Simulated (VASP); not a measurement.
# CsB3N3 (P-62m) in VASP: relaxation of cell and atoms with PBE

Aim: the relaxation of cell and atoms of CsB3N3 with PBE.

Program: VASP 6.6.1. These are calculated values, not measurements. Logs are shortened: lines on timing, memory, paths and dates and some standing lists are left out, and cuts for length are marked.

### Step 1. The cell of the first run

The structure is hexagonal, space group P-62m (No. 189). The conventional cell has a = 4.369 Å, b = 4.369 Å, c = 9.541 Å, α = 90.00°, β = 90.00°, γ = 120.00°. Within 5.7 Å of Cs (site symmetry -62m) lie 6 Cs at 4.37 Å and 14 B at 4.77 to 5.40 Å and 12 N at 4.99 to 5.59 Å. Within 1.9 Å of B (site symmetry -6) lie 3 N at 1.46 Å. B (site symmetry -62m) has 3 N at 1.46 Å within 1.9 Å. N (site symmetry m2m) has 3 B at 1.46 Å within 1.9 Å.

The cell was generated, and may not be a known phase.

### Step 2. Relaxation of cell and atoms, PBE

Input file INCAR:

```
PREC = Accurate ; ENCUT = 600
EDIFF = 1E-6 ; ISMEAR = 0
SIGMA = 0.1 ; LREAL = F
LASPH = T ; NELM = 80
ALGO = Normal ; ISIF = 3
LWAVE = F ; LCHARG = F
GGA = PE ; IBRION = 2
NSW = 100 ; EDIFFG = -0.01
```

Input file KPOINTS:

```
regular mesh
0
Gamma
  12 12 4
```

Input file POSCAR:

```
CsB3N3
1.0
    4.3691913017      0.0000000000      0.0000000000
   -2.1845956508      3.7838306612      0.0000000000
    0.0000000000      0.0000000000      9.5407541662
Cs B N
1 3 3
Direct
    0.0000000000      0.0000000000      0.5000000000
    0.3333333333      0.6666666667      0.0000000000
    0.6666666667      0.3333333333      0.0000000000
    0.0000000000      0.0000000000      0.0000000000
    0.3332687011      0.0000000000      0.0000000000
    0.0000000000      0.3332687011      0.0000000000
    0.6667312989      0.6667312989      0.0000000000
```

Potentials or basis: VASP PAW PBE potentials, release 64 (Cs_sv, B, N).

Launch:

```bash
$ cat potpaw_PBE.64/Cs_sv/POTCAR potpaw_PBE.64/B/POTCAR potpaw_PBE.64/N/POTCAR > POTCAR
$ mpirun -np 1 vasp_std > vasp.out
```

OUTCAR:

```text
PREC = Accurate
   ENCUT = 600
   EDIFF = 1E-6
   ISMEAR = 0
   LREAL = F
   LASPH = T
   NELM = 80
   ISIF = 3
   GGA = PE
   IBRION = 2
   NSW = 100
   EDIFFG = -0.01

 ion  position               nearest neighbor table
   1  0.000  0.000  0.500-
   2  0.333  0.667  0.000-   5 1.46   6 1.46   7 1.46
   3  0.667  0.333  0.000-   6 1.46   5 1.46   7 1.46
   4  0.000  0.000  0.000-   6 1.46   7 1.46   5 1.46
   5  0.333  0.000  0.000-   4 1.46   2 1.46   3 1.46
   6  0.000  0.333  0.000-   4 1.46   3 1.46   2 1.46
   7  0.667  0.667  0.000-   4 1.46   3 1.46   2 1.46

  LATTYP: Found a hexagonal cell.
 ALAT       =     4.3691913017
 C/A-ratio  =     2.1836430377

  Lattice vectors:

 A1 = (   4.3691913017,   0.0000000000,   0.0000000000)
 A2 = (  -2.1845956508,   3.7838306612,   0.0000000000)
 A3 = (   0.0000000000,   0.0000000000,   9.5407541662)

Analysis of symmetry for initial positions (statically):
=====================================================================
 Subroutine PRICEL returns:
 Original cell was already a primitive cell.

 Routine SETGRP: Setting up the symmetry group for a
 hexagonal supercell.

 Subroutine GETGRP returns: Found 12 space group operations
 (whereof 12 operations were pure point group operations)
 out of a pool of 24 trial point group operations.

The static configuration has the point symmetry D_3h.

Analysis of symmetry for dynamics (positions and initial velocities):
=====================================================================
 Subroutine PRICEL returns:
 Original cell was already a primitive cell.

 Routine SETGRP: Setting up the symmetry group for a
 hexagonal supercell.

 Subroutine GETGRP returns: Found 12 space group operations
 (whereof 12 operations were pure point group operations)
 out of a pool of 24 trial point group operations.

The dynamic configuration has the point symmetry D_3h.

 Subroutine INISYM returns: Found 12 space group operations
 (whereof 12 operations are pure point group operations),
 and found     1 'primitive' translations

----------------------------------------------------------------------------------------

                                     Primitive cell

  volume of cell :     157.7304

  direct lattice vectors                    reciprocal lattice vectors
     4.369191302  0.000000000  0.000000000     0.228875307  0.132141220  0.000000000
    -2.184595651  3.783830661  0.000000000     0.000000000  0.264282440  0.000000000
     0.000000000  0.000000000  9.540754166     0.000000000  0.000000000  0.104813517

  length of vectors
     4.369191302  4.369191302  9.540754166     0.264282440  0.264282440  0.104813517

  position of ions in fractional coordinates (direct lattice)
     0.000000000  0.000000000  0.500000000
     0.333333333  0.666666667  0.000000000
     0.666666667  0.333333333  0.000000000
     0.000000000  0.000000000  0.000000000
     0.333268701  0.000000000  0.000000000
     1.000000000  0.333268701  0.000000000
     0.666731299  0.666731299  0.000000000

  ion indices of the primitive-cell ions
   primitive index   ion index
                 1           1
                 2           2
                 3           3
                 4           4
                 5           5
                 6           6
                 7           7

----------------------------------------------------------------------------------------

 KPOINTS: regular mesh

Automatic generation of k-mesh.
 Grid dimensions read from file:
 generate k-points for:   12   12    4

 Generating k-lattice:

  Cartesian coordinates                     Fractional coordinates (reciprocal lattice)
     0.019072942  0.011011768  0.000000000     0.083333333 -0.000000000  0.000000000
     0.000000000  0.022023537  0.000000000     0.000000000  0.083333333  0.000000000
     0.000000000  0.000000000  0.026203379     0.000000000  0.000000000  0.250000000

  Length of vectors
     0.022023537  0.022023537  0.026203379

  Shift w.r.t. Gamma in fractional coordinates (k-lattice)
     0.000000000  0.000000000  0.000000000

 Subroutine IBZKPT returns following result:
 ===========================================

 Found     57 irreducible k-points:

 Following reciprocal coordinates:
            Coordinates               Weight
  0.000000  0.000000  0.000000      1.000000
  0.083333 -0.000000  0.000000      6.000000
  0.166667 -0.000000  0.000000      6.000000
  0.250000 -0.000000  0.000000      6.000000
  0.333333 -0.000000  0.000000      6.000000
  0.416667  0.000000  0.000000      6.000000
[... 16 lines left out ...]
  0.250000 -0.000000  0.250000     12.000000
  0.333333 -0.000000  0.250000     12.000000
 [... further k-points ...]
   k-points           NKPTS =     57   k-points in BZ     NKDIM =     57   number of bands    NBANDS=     20
   number of dos      NEDOS =    301   number of ions     NIONS =      7
   total plane-waves  NPLWV = 103680
   dimension x,y,z NGX =    36 NGY =   36 NGZ =   80
   dimension x,y,z NGXF=    72 NGYF=   72 NGZF=  160
   ions per type =               1   3   3
   NGX,Y,Z   is equivalent  to a cutoff of  13.70, 13.70, 13.94 a.u.
   NGXF,Y,Z  is equivalent  to a cutoff of  27.40, 27.40, 27.88 a.u.
 SYSTEM =  unknown system
   PREC   = accura    normal or accurate (medium, high low for compatibility)
   ISTART =      0    job   : 0-new  1-cont  2-samecut
   ICHARG =      2    charge: 1-file 2-atom 10-const
   ISPIN  =      1    spin polarized calculation?
   LNONCOLLINEAR =      F non collinear calculations
   LSORBIT =      F    spin-orbit coupling
   LASPH  =      T    aspherical Exc in radial PAW
   ENCUT  =  600.0 eV  44.10 Ry    6.64 a.u.   8.73  8.73 19.06*2*pi/ulx,y,z
   NELM   =     80;   NELMIN=  2; NELMDL= -5     # of ELM steps
   EDIFF  = 0.1E-05   stopping-criterion for ELM
   LREAL  =      F    real-space projection
   EDIFFG = -.1E-01   stopping-criterion for IOM
   NSW    =    100    number of steps for IOM
   IBRION =      2    ionic relax: 0-MD 1-quasi-New 2-CG
   NFREE  =      1    steps in history (QN), initial steepest desc. (CG)
   ISIF   =      3    stress and relaxation
   ISYM   =      2    0-nonsym 1-usesym 2-fastsym
   POTIM  = 0.5000    time-step for ionic-motion
   TEBEG  =    0.0;   TEEND  =   0.0 temperature during run
   PSTRESS=    0.0 pullay stress
   NELECT =      33.0000    total number of electrons
   NUPDOWN=      -1.0000    fix difference up-down
   EMIN   =  10.00;   EMAX   =-10.00  energy-range for DOS
   EFERMI =   0.00;   METHOD = LEGACY
   ISMEAR =     0;   SIGMA  =   0.10  broadening in eV -4-tet -1-fermi 0-gaus
   EFERMI_NEDOS =   21; number of points for ismear=-14 and -15
   IALGO  =     38    algorithm
   IMIX   =      4    mixing-type and parameters
     AMIX     =   0.40;   BMIX     =  1.00
     AMIX_MAG =   1.60;   BMIX_MAG =  1.00
  volume/ion in A,a.u.               =      22.53       152.06
  Fermi-wavevector in a.u.,A,eV,Ry     =   0.971869  1.836566 12.851098  0.944529
  Thomas-Fermi vector in A             =   2.102121
   LORBIT       =      0    0 simple, 1 ext, 2 COOP (PROOUT), +10 PAW based schemes
   GGA     = PE    functional components
   LHFCALC =     F    Hartree Fock is set to
   AEXX    =    0.0000 exact exchange contribution
   IVDW    =     0    specifies the selected vdW correction
   LEPSILON=     F    determine dielectric tensor
   LRPA    =     F    only Hartree local field effects (RPA)
 conjugate gradient relaxation of ions
 non-spin polarized calculation
 Gauss-broadening in eV      SIGMA  =   0.10
  energy-cutoff  :      600.00
  volume of cell :      157.73
 maximum number of plane-waves:      5295
 NGX is ok and might be reduce to    36

 number of electron      33.0000000 magnetization

 Free energy of the ion-electron system (eV)
  ---------------------------------------------------
  ext. energy  EPLUGINS =         0.00000000
  ---------------------------------------------------
  free energy    TOTEN  =       -53.22293761 eV

  energy without entropy =      -53.21395223  energy(sigma->0) =      -53.21844492

 E-fermi :   2.8608     XC(G=0):  -7.1112

 val. band max:        2.8550662351   @ k =   0.4167   0.0000   0.5000
 cond. band min:       2.8942835151   @ k =   0.3333   0.0833   0.2500
 fundamental gap:      0.0392172799
 Fermi energy:         2.8608411681

 k-point     1 :       0.0000    0.0000    0.0000
  band No.  band energies     occupation
      1     -21.3502      2.00000
      2     -18.6065      2.00000
      3     -15.0238      2.00000
      4     -15.0238      2.00000
      5      -8.8537      2.00000
      6      -8.8537      2.00000
[... 12 lines left out ...]
     19       3.5230      0.00000
     20       3.5526      0.00000

 k-point     2 :       0.0833   -0.0000    0.0000
  band No.  band energies     occupation
      1     -21.3453      2.00000
      2     -18.5626      2.00000
      3     -15.0970      2.00000
      4     -15.0796      2.00000
      5      -9.0282      2.00000
      6      -8.9441      2.00000
[... 12 lines left out ...]
     19       3.5836      0.00000
     20       3.6392      0.00000

 k-point     3 :       0.1667   -0.0000    0.0000
  band No.  band energies     occupation
      1     -21.3321      2.00000
      2     -18.4316      2.00000
      3     -15.3302      2.00000
      4     -15.2064      2.00000
      5      -9.3081      2.00000
      6      -8.8996      2.00000
[... 12 lines left out ...]
     19       3.7855      0.00000
     20       3.8838      0.00000

 k-point     4 :       0.2500   -0.0000    0.0000
  band No.  band energies     occupation
      1     -21.3138      2.00000
      2     -18.2159      2.00000
      3     -15.7035      2.00000
      4     -15.3508      2.00000
      5      -9.5484      2.00000
      6      -8.5978      2.00000
[... 429 lines left out ...]
 k-point    23 :       0.2500   -0.0000    0.2500
  band No.  band energies     occupation
      1     -21.3138      2.00000
      2     -18.2159      2.00000
      3     -15.7035      2.00000
      4     -15.3508      2.00000
      5      -9.5484      2.00000
      6      -8.5978      2.00000
[... 12 lines left out ...]
     19       3.6904      0.00000
     20       4.2273      0.00000

 k-point    24 :       0.3333   -0.0000    0.2500
  band No.  band energies     occupation
      1     -21.2954      2.00000
      2     -17.9200      2.00000
      3     -16.1620      2.00000
      4     -15.4757      2.00000
      5      -9.7255      2.00000
      6      -8.3829      2.00000
[... 12 lines left out ...]
     19       3.6770      0.00000
     20       4.1384      0.00000

 [... further k-points ...]

------------------------ aborting loop because EDIFF is reached ----------------------------------------

  FORCE on cell =-STRESS in cart. coord.  units (eV):
  Direction    XX          YY          ZZ          XY          YZ          ZX
  --------------------------------------------------------------------------------------
  -------------------------------------------------------------------------------------
  Total       -0.0216934     -0.0216934     -0.0436521     -0.0000000     -0.0000000      0.0000000
  in kB       -0.2203552     -0.2203552     -0.4434045     -0.0000000     -0.0000000      0.0000000
  external PRESSURE =      -0.2947050 kB  Pullay stress =       0.0000000 kB

 VOLUME and BASIS-vectors are now :
 -----------------------------------------------------------------------------
  energy-cutoff  :      600.00
  volume of cell :      157.73
      direct lattice vectors                 reciprocal lattice vectors
     4.369191302  0.000000000  0.000000000     0.228875307  0.132141220  0.000000000
    -2.184595651  3.783830661  0.000000000     0.000000000  0.264282440  0.000000000
     0.000000000  0.000000000  9.540754166     0.000000000  0.000000000  0.104813517

 POSITION                                       TOTAL-FORCE (eV/Angst)
 -----------------------------------------------------------------------------------
      0.00000      0.00000      4.77038        -0.000000     -0.000000     -0.000000
     -0.00000      2.52255      0.00000        -0.000000     -0.000000     -0.000000
      2.18460      1.26128      0.00000        -0.000000     -0.000000     -0.000000
      0.00000      0.00000      0.00000        -0.000000     -0.000000     -0.000000
      1.45611      0.00000      0.00000         0.000942     -0.000000      0.000000
     -0.72806      1.26103      0.00000        -0.000471      0.000816     -0.000000
      1.45654      2.52280      0.00000        -0.000471     -0.000816      0.000000
 -----------------------------------------------------------------------------------
    total drift:                                0.000000      0.000001      0.000000

  FREE ENERGIE OF THE ION-ELECTRON SYSTEM (eV)
  ---------------------------------------------------
  free  energy   TOTEN  =       -53.2229376105 eV

  energy  without entropy=      -53.2139522280  energy(sigma->0) =      -53.21844492

 reached required accuracy - stopping structural energy minimisation
```

Wall time 1.7 min (1 thread of Intel Xeon 6975P-C (Granite Rapids), shared host); peak memory 0.44 GiB.

What came out:

```yaml
Free_energy: -53.2229 eV
Pressure_after_relaxing: 0.0 GPa
Band_gap_on_the_k_mesh: zero (an odd number of electrons rules out a gap without spin polarisation)
```

Final structure:
```cif
data_structure
_symmetry_space_group_name_H-M 'P 1'
_symmetry_Int_Tables_number 1
_cell_length_a 4.3692
_cell_length_b 4.3692
_cell_length_c 9.5408
_cell_angle_alpha 90.000
_cell_angle_beta 90.000
_cell_angle_gamma 120.000
_cell_volume 157.73
loop_
_atom_site_label
_atom_site_type_symbol
_atom_site_fract_x
_atom_site_fract_y
_atom_site_fract_z
_atom_site_occupancy
Cs1 Cs 0.00000 0.00000 0.50000 1
B1 B 0.33333 0.66667 0.00000 1
B2 B 0.66667 0.33333 0.00000 1
B3 B 0.00000 0.00000 0.00000 1
N1 N 0.33327 0.00000 0.00000 1
N2 N 0.00000 0.33327 0.00000 1
N3 N 0.66673 0.66673 0.00000 1
```

Caveat: spin-orbit coupling is left out, which moves the levels of the heavy elements; an odd number of electrons without spin polarisation forces a metal; a magnetic or distorted state may lie lower.

The gap in the log of VASP goes by the Fermi energy; the results here count the filled bands.